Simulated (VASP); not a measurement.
Crystal: AlN.

```xyz
8
Lattice="4.4014 -0.0235 0.0326 0.0235 -4.3639 0.0219 -0.0326 0.0219 -4.4018" Properties=species:S:1:pos:R:3 pbc="T T T"
Al    0.0063   -2.1413   -2.2397
Al    2.2053    0.0663   -2.1580
Al    2.2402   -2.1839    0.0728
Al   -0.0307    0.0178    0.0237
N     3.3148   -3.2969   -3.2393
N     1.0559   -1.1510   -3.2485
N     1.1044   -3.2848   -1.1023
N     3.2806   -1.1226   -1.1508
```

This cell differs from its parent crystal: atoms moved at random and the cell strained at random.

Base run:

- Program: VASP 6.6.1
- Functional: PBE
- Potentials or basis: VASP PAW PBE potentials, release 64 (Al, N)
- Cutoff: 600 eV
- k mesh: 6 × 6 × 6
- Occupations: gaussian, width 0.05 eV
- Spin: no spin polarisation

Its results: band gap on the k mesh 2.85 eV; pressure 3.3 GPa; largest force 3.003 eV/Å.

Problem. The run is repeated on the same cell with these changes: functional from PBE to RPBE. What comes out?

Solution. Band gap on the k mesh 2.89 eV; pressure 6.5 GPa; largest force 3.042 eV/Å.

RPBE binds less tightly than PBE, so the same cell stands under more pressure.

Caveats: the cell stands under pressure; forces of over 1 eV/Å act on the atoms, so gaps and moduli don't describe the material at rest (at least some runs); the PAW data sets were made with another functional, which shifts forces and pressure a little (at least some runs).

A k mesh can miss the band edges.

Wall time of the runs with 8 atoms in the input: PBE single point, 4.4 min; RPBE single point, 4.9 min. They ran on one MPI rank of virtual AMD Turin. Launch command: `mpirun -np 1 vasp_std > vasp.out`. Each time covers all that its run computed. The hosts were shared with other jobs.
